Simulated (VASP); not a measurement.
# Si18N24O (a cell with a defect) in VASP: single point with PBE

Aim: the single point of Si18N24O (a cell with a defect) with PBE.

All numbers are computed with VASP 6.6.1; they aren't measurements. Logs are shortened: lines on timing, memory, paths and dates and some standing lists are left out, and cuts for length are marked.

## (1) The cell of the first run

The cell holds a defect, 43 atoms: a = 7.663 Å, b = 7.663 Å, c = 8.778 Å, α = 90.00°, β = 90.00°, γ = 120.00°.

## (2) Single point, PBE

INCAR reads:

```
  PREC = Accurate
  ENCUT = 520
  EDIFF = 1E-6
  ISMEAR = -1
  SIGMA = 0.01
  LREAL = Auto
  LASPH = True
  NELM = 120
  ALGO = Normal
  ISIF = 2
  LWAVE = False
  LCHARG = False
  GGA = PE
  NELECT = 200.0
  NBANDS = 126
  GGA_COMPAT = False
  ISYM = -1
```

KPOINTS reads:

```
explicit points
4
Reciprocal
  0.25000000   0.25000000   0.25000000 2
  0.25000000   0.25000000   0.75000000 2
  0.25000000   0.75000000   0.25000000 2
  0.25000000   0.75000000   0.75000000 2
```

POSCAR reads:

```
Si18N24O
1.0
    7.6633883300      0.0000000000      0.0000000000
   -3.8316941700      6.6366889800      0.0000000000
    0.0000000000      0.0000000000      8.7784169900
Si N O
18 24 1
Direct
    0.2266463500      0.8255468300      0.2549843000
    0.4071106200      0.2345745400      0.0839885600
    0.8272798300      0.5952863800      0.0757122500
    0.1733667200      0.4076263800      0.2498278000
    0.5931467300      0.7663843000      0.2506746400
    0.7675618600      0.1741821700      0.0826903500
    0.1948560100      0.8382754300      0.5949373500
    0.3961294100      0.2301873800      0.4184821200
    0.8173442400      0.5795069600      0.4118709900
    0.1701250200      0.4195629400      0.5840025900
    0.5834880000      0.7712072700      0.5848084100
    0.7663717000      0.1726467900      0.4164096200
    0.2414547000      0.8367278900      0.9180525500
    0.4196390700      0.2458550700      0.7511653700
    0.8529354900      0.6441189200      0.7331039900
    0.1736192600      0.4080330300      0.9161027600
    0.5912299800      0.7700150200      0.9153315400
    0.7623023000      0.1843920700      0.7497274700
    0.3322347500      0.6687244000      0.2522011200
    0.6669913600      0.3340144700      0.0810308300
    0.9641922200      0.6647068900      0.2449859600
    0.3016255800      0.9737471500      0.0896436500
    0.6692060900      0.7003293700      0.0821047900
    0.3313352200      0.3056991400      0.2486601800
    0.0297981300      0.3317076200      0.0837534700
    0.7001288200      0.0279311200      0.2488089200
    0.3267395400      0.6790149100      0.5844356800
    0.6531277100      0.3209478100      0.4067133500
    0.9636064600      0.6011266600      0.5631498300
    0.2816591700      0.9699976700      0.4186019800
    0.6689618500      0.6990614200      0.4181367300
    0.3310992900      0.3095021600      0.5845027200
    0.0295550700      0.3210775100      0.4129007800
    0.7016663100      0.0349758600      0.5830849400
    0.3321169800      0.6687420800      0.9237440300
    0.6784267900      0.3569239200      0.7517365100
    0.9768639800      0.6792363900      0.9151329500
    0.3501284900      0.9888637300      0.7594638600
    0.6467379700      0.6888935000      0.7499303300
    0.3293014500      0.3020928700      0.9190219900
    0.0294374400      0.3310718800      0.7524637300
    0.7055290500      0.0330155400      0.9170606400
    0.0157915200     -0.1068634900      0.6724889700
```

Potentials or basis: VASP PAW PBE potentials, release 64 (Si, N, O).

Run with:

```bash
cat potpaw_PBE.64/Si/POTCAR potpaw_PBE.64/N/POTCAR potpaw_PBE.64/O/POTCAR > POTCAR
mpirun -np 1 vasp_std > vasp.out
```

OUTCAR:

```text
PREC = Accurate
   ENCUT = 520
   EDIFF = 1E-6
   ISMEAR = -1
   LREAL = Auto
   LASPH = True
   NELM = 120
   ISIF = 2
   GGA = PE
   NELECT = 200.0
   ISYM = -1

 ion  position               nearest neighbor table
   1  0.227  0.826  0.255-  30 1.73  19 1.75  22 1.75  21 1.76  13 2.96   7 3.00   4 3.02   8 3.06
                             5 3.06   9 3.06   3 3.09   2 3.11
   2  0.407  0.235  0.084-  40 1.74  20 1.74  22 1.74  24 1.74  14 2.92   8 2.94   3 3.02   6 3.02
                            13 3.03   4 3.08  16 3.09   1 3.11
   3  0.827  0.595  0.076-  37 1.73  21 1.74  20 1.75  23 1.76   9 2.95   2 3.02   6 3.02  15 3.02
                            17 3.08  13 3.09   1 3.09   5 3.11
   4  0.173  0.408  0.250-  33 1.72  24 1.74  25 1.74  19 1.75  16 2.93  10 2.94   5 3.01   1 3.02
                             8 3.05   6 3.08   2 3.08  12 3.08
   5  0.593  0.766  0.251-  26 1.75  19 1.75  31 1.75  23 1.76  11 2.93  17 2.94   4 3.01   1 3.06
                            12 3.07   9 3.08   6 3.09   3 3.11
   6  0.768  0.174  0.083-  42 1.73  20 1.74  25 1.75  26 1.75  18 2.92  12 2.93   2 3.02   3 3.02
                            17 3.06  16 3.08   4 3.08   5 3.09
   7  0.195  0.838  0.595-  43 1.76  30 1.78  29 1.82  38 1.86  27 1.94  15 2.58  13 2.86   1 3.00
                             9 3.02   8 3.03  14 3.04  10 3.12
   8  0.396  0.230  0.418-  30 1.73  28 1.73  32 1.74  24 1.76  14 2.92   2 2.94   9 2.99   7 3.03
                             4 3.05   1 3.06  12 3.08  10 3.12
   9  0.817  0.580  0.412-  29 1.69  28 1.74  21 1.76  31 1.78  15 2.85  12 2.94   3 2.95   8 2.99
                             7 3.02   1 3.06   5 3.08
  10  0.170  0.420  0.584-  27 1.73  41 1.75  33 1.78  32 1.81  16 2.92   4 2.94  11 2.96  12 3.08
                            18 3.08   8 3.12   7 3.12
  11  0.583  0.771  0.585-  27 1.73  39 1.74  34 1.75  31 1.80  17 2.90   5 2.93  10 2.96  15 2.99
                            12 3.05  18 3.11
  12  0.766  0.173  0.416-  34 1.73  28 1.74  33 1.75  26 1.76  18 2.93   6 2.93   9 2.94  11 3.05
                             5 3.07  10 3.08   4 3.08   8 3.08
  13  0.241  0.837  0.918-  38 1.74  35 1.74  22 1.76  37 1.77   7 2.86   1 2.96  17 2.97   2 3.03
                            15 3.05  16 3.06   3 3.09  14 3.09
  14  0.420  0.246  0.751-  36 1.72  38 1.77  40 1.77  32 1.78  18 2.89   2 2.92   8 2.92   7 3.04
                            16 3.09  13 3.09
  15  0.853  0.644  0.733-  43 1.76  39 1.78  37 1.81  29 1.83  36 1.93   7 2.58   9 2.85  11 2.99
                             3 3.02  13 3.05  17 3.07
  16  0.174  0.408  0.916-  41 1.73  35 1.74  40 1.75  25 1.75  10 2.92   4 2.93  17 3.01  13 3.06
                             6 3.08   2 3.09  14 3.09  18 3.10
  17  0.591  0.770  0.915-  39 1.71  35 1.73  42 1.75  23 1.76  11 2.90   5 2.94  13 2.97  16 3.01
                             6 3.06  15 3.07   3 3.08  18 3.12
  18  0.762  0.184  0.750-  36 1.74  34 1.77  41 1.78  42 1.79  14 2.89   6 2.92  12 2.93  10 3.08
                            16 3.10  11 3.11  17 3.12
  19  0.332  0.669  0.252-   4 1.75   5 1.75   1 1.75
  20  0.667  0.334  0.081-   2 1.74   6 1.74   3 1.75
  21  0.964  0.665  0.245-   3 1.74   1 1.76   9 1.76
  22  0.302  0.974  0.090-   2 1.74   1 1.75  13 1.76
  23  0.669  0.700  0.082-   5 1.76   3 1.76  17 1.76
  24  0.331  0.306  0.249-   4 1.74   2 1.74   8 1.76
[... 16 lines left out ...]
  41  0.029  0.331  0.752-  16 1.73  10 1.75  18 1.78
  42  0.706  0.033  0.917-   6 1.73  17 1.75  18 1.79
  43  0.016  0.893  0.672-   7 1.76  15 1.76

IMPORTANT INFORMATION: All symmetrisations will be switched off!
NOSYMM: (Re-)initialisation of all symmetry stuff for point group C_1.

----------------------------------------------------------------------------------------

                                     Primitive cell

  volume of cell :     446.4661

  direct lattice vectors                    reciprocal lattice vectors
     7.663388330  0.000000000  0.000000000     0.130490582  0.075338772  0.000000000
    -3.831694170  6.636688980  0.000000000     0.000000000  0.150677545  0.000000000
     0.000000000  0.000000000  8.778416990     0.000000000  0.000000000  0.113915755

  length of vectors
     7.663388330  7.663388339  8.778416990     0.150677545  0.150677545  0.113915755

  position of ions in fractional coordinates (direct lattice)
     0.226646350  0.825546830  0.254984300
     0.407110620  0.234574540  0.083988560
     0.827279830  0.595286380  0.075712250
     0.173366720  0.407626380  0.249827800
     0.593146730  0.766384300  0.250674640
     0.767561860  0.174182170  0.082690350
[... 35 lines left out ...]
     0.705529050  0.033015540  0.917060640
     0.015791520  0.893136510  0.672488970

  ion indices of the primitive-cell ions
   primitive index   ion index
                 1           1
                 2           2
                 3           3
                 4           4
                 5           5
                 6           6
[... 35 lines left out ...]
                42          42
                43          43

----------------------------------------------------------------------------------------

 KPOINTS: explicit points

Read explicit list of k-points.

 Found      4 k-points:

 Following reciprocal coordinates:
            Coordinates               Weight
  0.250000  0.250000  0.250000      0.250000
  0.250000  0.250000  0.750000      0.250000
  0.250000  0.750000  0.250000      0.250000
  0.250000  0.750000  0.750000      0.250000
   k-points           NKPTS =      4   k-points in BZ     NKDIM =      4   number of bands    NBANDS=    126
   number of dos      NEDOS =    301   number of ions     NIONS =     43
   total plane-waves  NPLWV = 252000
   dimension x,y,z NGX =    60 NGY =   60 NGZ =   70
   dimension x,y,z NGXF=   120 NGYF=  120 NGZF=  140
   ions per type =              18  24   1
   NGX,Y,Z   is equivalent  to a cutoff of  13.02, 13.02, 13.26 a.u.
   NGXF,Y,Z  is equivalent  to a cutoff of  26.03, 26.03, 26.51 a.u.
 SYSTEM =  unknown system
   PREC   = accura    normal or accurate (medium, high low for compatibility)
   ISTART =      0    job   : 0-new  1-cont  2-samecut
   ICHARG =      2    charge: 1-file 2-atom 10-const
   ISPIN  =      1    spin polarized calculation?
   LNONCOLLINEAR =      F non collinear calculations
   LSORBIT =      F    spin-orbit coupling
   LASPH  =      T    aspherical Exc in radial PAW
   ENCUT  =  520.0 eV  38.22 Ry    6.18 a.u.  14.25 14.25 16.32*2*pi/ulx,y,z
   NELM   =    120;   NELMIN=  2; NELMDL= -5     # of ELM steps
   EDIFF  = 0.1E-05   stopping-criterion for ELM
   LREAL  =      T    real-space projection
   EDIFFG = 0.1E-04   stopping-criterion for IOM
   NSW    =      0    number of steps for IOM
   IBRION =     -1    ionic relax: 0-MD 1-quasi-New 2-CG
   NFREE  =      0    steps in history (QN), initial steepest desc. (CG)
   ISIF   =      2    stress and relaxation
   ISYM   =     -1    0-nonsym 1-usesym 2-fastsym
   POTIM  = 0.5000    time-step for ionic-motion
   TEBEG  =    0.0;   TEEND  =   0.0 temperature during run
   PSTRESS=    0.0 pullay stress
   NELECT =     200.0000    total number of electrons
   NUPDOWN=      -1.0000    fix difference up-down
   EMIN   =  10.00;   EMAX   =-10.00  energy-range for DOS
   EFERMI =   0.00;   METHOD = LEGACY
   ISMEAR =    -1;   SIGMA  =   0.01  broadening in eV -4-tet -1-fermi 0-gaus
   EFERMI_NEDOS =   21; number of points for ismear=-14 and -15
   IALGO  =     38    algorithm
   IMIX   =      4    mixing-type and parameters
     AMIX     =   0.40;   BMIX     =  1.00
     AMIX_MAG =   1.60;   BMIX_MAG =  1.00
  volume/ion in A,a.u.               =      10.38        70.07
  Fermi-wavevector in a.u.,A,eV,Ry     =   1.252628  2.367123 21.348575  1.569076
  Thomas-Fermi vector in A             =   2.386519
   LORBIT       =      0    0 simple, 1 ext, 2 COOP (PROOUT), +10 PAW based schemes
   GGA     = PE    functional components
   LHFCALC =     F    Hartree Fock is set to
   AEXX    =    0.0000 exact exchange contribution
   IVDW    =     0    specifies the selected vdW correction
   LEPSILON=     F    determine dielectric tensor
   LRPA    =     F    only Hartree local field effects (RPA)
 non-spin polarized calculation
  energy-cutoff  :      520.00
  volume of cell :      446.47
 maximum number of plane-waves:     12026
 NGX is ok and might be reduce to    56
   NGX = 29   NGY = 29   NGZ = 33

 number of electron     199.9999999 magnetization

 Free energy of the ion-electron system (eV)
  ---------------------------------------------------
  ext. energy  EPLUGINS =         0.00000000
  ---------------------------------------------------
  free energy    TOTEN  =      -331.43817439 eV

  energy without entropy =     -331.43817439  energy(sigma->0) =     -331.43817439

 E-fermi :   7.5829     XC(G=0): -10.9187

 val. band max:        7.3173179470   @ k =   0.2500   0.7500   0.2500
 cond. band min:      11.1839643316   @ k =   0.2500   0.7500   0.2500
 fundamental gap:      3.8666463846
 Fermi energy:         7.5829480747

 k-point     1 :       0.2500    0.2500    0.2500
  band No.  band energies     occupation
      1     -11.5047      2.00000
      2     -10.9757      2.00000
      3     -10.5722      2.00000
      4     -10.3638      2.00000
      5     -10.2298      2.00000
      6      -9.9120      2.00000
[... 104 lines left out ...]
    111      12.4612      0.00000
    112      12.5491      0.00000

 k-point     2 :       0.2500    0.2500    0.7500
  band No.  band energies     occupation
      1     -11.5051      2.00000
      2     -10.9687      2.00000
      3     -10.5861      2.00000
      4     -10.3817      2.00000
      5     -10.2069      2.00000
      6      -9.9042      2.00000
[... 104 lines left out ...]
    111      12.4129      0.00000
    112      12.5624      0.00000

 k-point     3 :       0.2500    0.7500    0.2500
  band No.  band energies     occupation
      1     -11.5994      2.00000
      2     -11.1058      2.00000
      3     -10.4576      2.00000
      4     -10.2252      2.00000
      5     -10.0119      2.00000
      6      -9.7009      2.00000
[... 104 lines left out ...]
    111      12.3415      0.00000
    112      12.4572      0.00000

 k-point     4 :       0.2500    0.7500    0.7500
  band No.  band energies     occupation
      1     -11.5974      2.00000
      2     -11.1141      2.00000
      3     -10.4442      2.00000
      4     -10.2181      2.00000
      5     -10.0177      2.00000
      6      -9.6923      2.00000
[... 104 lines left out ...]
    111      12.2591      0.00000
    112      12.4550      0.00000
 [bands above 112 left out]

------------------------ aborting loop because EDIFF is reached ----------------------------------------

  FORCE on cell =-STRESS in cart. coord.  units (eV):
  Direction    XX          YY          ZZ          XY          YZ          ZX
  --------------------------------------------------------------------------------------
  -------------------------------------------------------------------------------------
  Total       19.8850332     20.4139427     23.1053813      4.8760426      3.2437758      2.7779798
  in kB       71.3589411     73.2569729     82.9154033     17.4980464     11.6405339      9.9689900
  external PRESSURE =      75.8437724 kB  Pullay stress =       0.0000000 kB

 VOLUME and BASIS-vectors are now :
 -----------------------------------------------------------------------------
  energy-cutoff  :      520.00
  volume of cell :      446.47
      direct lattice vectors                 reciprocal lattice vectors
     7.663388330  0.000000000  0.000000000     0.130490582  0.075338772  0.000000000
    -3.831694170  6.636688980  0.000000000     0.000000000  0.150677545  0.000000000
     0.000000000  0.000000000  8.778416990     0.000000000  0.000000000  0.113915755

 POSITION                                       TOTAL-FORCE (eV/Angst)
 -----------------------------------------------------------------------------------
     -1.42636      5.47890      2.23836        -0.145884     -0.124794     -0.022784
      2.22103      1.55680      0.73729        -0.046493      0.070389     -0.014685
      4.05881      3.95073      0.66463         0.009095      0.008103     -0.022519
     -0.23332      2.70529      2.19309        -0.017514     -0.010273      0.003081
      1.60896      5.08625      2.20053         0.046067     -0.046684      0.009185
      5.21471      1.15599      0.72589         0.138793      0.103141     -0.007430
[... 35 lines left out ...]
      5.28024      0.21911      8.05034        -0.019981      0.085621      0.038778
     -3.30121      5.92747      5.90339        -0.057071      0.063797     -0.044110
 -----------------------------------------------------------------------------------
    total drift:                               -0.008659     -0.000323      0.004608

  FREE ENERGIE OF THE ION-ELECTRON SYSTEM (eV)
  ---------------------------------------------------
  free  energy   TOTEN  =      -331.4381743902 eV

  energy  without entropy=     -331.4381743902  energy(sigma->0) =     -331.43817439
```

Wall time 5.3 min (1 thread of Intel Xeon 6975P-C (Granite Rapids), shared host); peak memory 0.6 GiB.

What came out:

```
Free energy   : -331.4382 eV
Largest force : 0.216 eV/Å
```

Forces on the atoms (eV/Å):
```
Si  -0.146 -0.125 -0.023
Si  -0.046  0.070 -0.015
Si   0.009  0.008 -0.023
Si  -0.018 -0.010  0.003
Si   0.046 -0.047  0.009
Si   0.139  0.103 -0.007
Si   0.032 -0.168 -0.053
Si   0.004  0.062 -0.012
Si  -0.025 -0.008  0.004
Si  -0.055 -0.049  0.009
Si   0.069 -0.037  0.009
Si   0.130  0.103  0.004
Si  -0.154 -0.152  0.002
Si  -0.037  0.047  0.007
Si   0.015 -0.080 -0.023
Si  -0.018 -0.018 -0.013
Si   0.052 -0.049  0.002
Si   0.153  0.099 -0.025
N   -0.037 -0.006  0.008
N    0.022  0.026 -0.022
N    0.087  0.105  0.007
N    0.030 -0.109  0.019
N   -0.035  0.014 -0.005
N    0.056 -0.028  0.005
N   -0.072 -0.094 -0.011
N   -0.035  0.098 -0.004
N   -0.089  0.019 -0.016
N   -0.017  0.014 -0.055
N    0.092  0.061  0.154
N   -0.026 -0.049  0.054
N   -0.044  0.025  0.001
N    0.030 -0.013  0.001
N   -0.054 -0.095  0.016
N   -0.052  0.095 -0.005
N   -0.035 -0.012 -0.002
N    0.012  0.011 -0.014
N    0.114  0.148  0.027
N    0.024 -0.043 -0.026
N   -0.010  0.024 -0.019
N    0.019 -0.016  0.022
N   -0.055 -0.076  0.018
N   -0.020  0.086  0.039
O   -0.057  0.064 -0.044
```

Levels at points of the mesh, in eV from the Fermi level:
```
           k point  band 98  band 99  band 100  band 101  band 102  band 103
(0.25, 0.25, 0.25)    -1.14    -0.86     -0.30      3.68      3.89      3.99
```

Caveat: the cell carries a net charge on a neutralising background, which shifts energy and pressure; the cell is charged against a uniform background, so pressure and absolute levels hang on convention.
